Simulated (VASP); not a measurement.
A run of VASP 6.6.1:

File INCAR:

```
PREC = Accurate
ENCUT = 520
EDIFF = 1E-7
ISMEAR = 0
SIGMA = 0.05
LREAL = False
LASPH = True
NELM = 100
ALGO = Normal
ISIF = 2
LWAVE = False
LCHARG = False
LDIPOL = True
IDIPOL = 3
DIPOL = 0.5 0.5 0.500
GGA = PE
NBANDS = 36
```

File KPOINTS:

```
regular mesh
0
Gamma
  9 9 1
```

POSCAR

```
CdTe
1.0
    4.6791895905      0.0000000000      0.0000000000
   -2.3395947952      4.0522970545      0.0000000000
    0.0000000000      0.0000000000     11.5962201799
Te Cd
3 3
Direct
    0.0000000000      0.0000000000      0.1293524939
    0.3333333333      0.6666666667      0.4588169438
    0.6666666667      0.3333333333      0.7882813936
    0.3333333333      0.6666666667      0.2117186064
    0.6666666667      0.3333333333      0.5411830562
    0.0000000000      0.0000000000      0.8706475061
```

Potentials or basis: VASP PAW PBE potentials, release 64 (Te, Cd).

Launch:

```sh
$ cat potpaw_PBE.64/Te/POTCAR potpaw_PBE.64/Cd/POTCAR > POTCAR
$ mpirun -np 1 vasp_std > vasp.out
```

Hardware: 1 thread of AMD EPYC 9R45 96-Core Processor (Zen 5), with other jobs on the host.

**Question.** How long does it take, and how much memory?

**Answer.** It took 100 s on 1 thread of AMD EPYC 9R45 96-Core Processor (Zen 5) (shared host), peak memory 0.33 GiB. Counts: scf iterations 26, k points 12.
